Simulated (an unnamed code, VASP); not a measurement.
# One calculation of BAs, two programs

```xyz
4
Lattice="4.3763 0.0000 0.0000 -2.1881 3.7900 0.0000 0.0000 0.0000 4.1331" Properties=species:S:1:pos:R:3 pbc="T T T"
B     0.0000    2.5266    2.9391
B     2.1881    1.2633    2.9391
As    0.0000    2.5266    1.4238
As    2.1881    1.2633    1.4238
```

Alike in both runs: task single point; functional PBE; k mesh 6 × 6 × 4; occupations gaussian, width 0.1 eV; no spin polarisation.

|  | VASP | unnamed code |
| --- | --- | --- |
| version | VASP 6.6.1 | unnamed code |
| potentials or method | VASP PAW PBE potentials, release 64 (B, As) | scalar-relativistic, plane waves, PAW |
| plane-wave cutoff (eV) | 520 | 420 |
| valence electrons in the cell | 16 | 36 |

```tsv
	VASP	unnamed code	unnamed code less VASP
gap on the k mesh at the Fermi level (eV)	none	none	-
rms of the force components (eV/Å)	11.835	11.529	-0.3057
```

Atom by atom the forces differ by 0.306 eV/Å (rms over components). A gap of «none» marks a metal or a gap that the smearing closes. VASP's potentials hold 16 valence electrons a cell and the unnamed code's 36, so a difference there can come from the potentials and not from the codes.

The k mesh is coarse, so the values compare programs but aren't converged.

How long it took:

- unnamed code: 12 s of wall time on 1 thread of an Intel Xeon at 2.5 GHz (Skylake/Cascade Lake), started by `dft run input.yaml --threads 1 --pin off --max-ram 2560MiB --backend cpu --events-out ev --progress --plain --runs-dir out`.

Each run was timed once on a shared host, so it is rough. A time includes anything else that the run computed. The unnamed code was a development build.
